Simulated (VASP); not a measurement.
Here is a VASP 6.6.1 calculation.

POSCAR

```
PbS2
1.0
    0.0000000000      3.3438561287      3.3438561287
    3.3438561287      0.0000000000      3.3438561287
    3.3438561287      3.3438561287      0.0000000000
Pb S
1 2
Direct
    0.0000000000      0.0000000000      0.0000000000
    0.7500000000      0.7500000000      0.7500000000
    0.2500000000      0.2500000000      0.2500000000
```

The input INCAR.step1:

```
PREC     = Accurate       # precision mode
ENCUT    = 520            # plane-wave cutoff, eV
ISMEAR   = -1             # smearing method
SIGMA    = 0.03           # smearing width, eV
LREAL    = F              # projectors in reciprocal space
LASPH    = T              # aspherical terms in the spheres
NELM     = 80             # most SCF steps
NBANDS   = 20             # bands
GGA      = PE             # functional
ALGO     = Normal         # electronic algorithm
EDIFF    = 1E-4           # SCF threshold, eV
LWAVE    = T              # write WAVECAR
LCHARG   = F              # write CHGCAR
```

INCAR.step2

```
PREC     = Accurate       # precision mode
ENCUT    = 520            # plane-wave cutoff, eV
EDIFF    = 1E-6           # SCF threshold, eV
ISMEAR   = -1             # smearing method
SIGMA    = 0.03           # smearing width, eV
LREAL    = F              # projectors in reciprocal space
LASPH    = T              # aspherical terms in the spheres
NELM     = 80             # most SCF steps
ALGO     = Normal         # electronic algorithm
ISIF     = 2              # what is computed and relaxed
LWAVE    = F              # write WAVECAR
LCHARG   = F              # write CHGCAR
METAGGA  = R2SCAN         # meta-GGA
LMIXTAU  = T            
LUSE_VDW = T            
IVDW_NL  = 2            
BPARAM   = 11.95        
CPARAM   = 0.0093       
NBANDS   = 20             # bands
ISTART   = 1
```

The input KPOINTS:

```
regular mesh
0
Gamma
  6 6 6
```

Potentials or basis: VASP PAW PBE potentials, release 64 (Pb_d, S).

Launch:

```bash
$ cat potpaw_PBE.64/Pb_d/POTCAR potpaw_PBE.64/S/POTCAR > POTCAR
$ cp INCAR.step1 INCAR
$ mpirun -np 1 vasp_std > vasp.out
$ cp INCAR.step2 INCAR
$ mpirun -np 1 vasp_std > vasp.out
```

What does it give for the pressure?

0.1 GPa.

What does it give for the band gap on the k mesh?

Zero (bands 13 and 14 overlap by 1.37 eV).

Caveat: the PAW data sets were made with another functional, which shifts forces and pressure a little; spin-orbit coupling is left out, which moves the levels of the heavy elements.

Timing: the VASP run behind this (3 atoms in its input) took 2.1 min on one MPI rank of AMD EPYC 7R13 (Zen 3). The host was shared, so the time is rough.
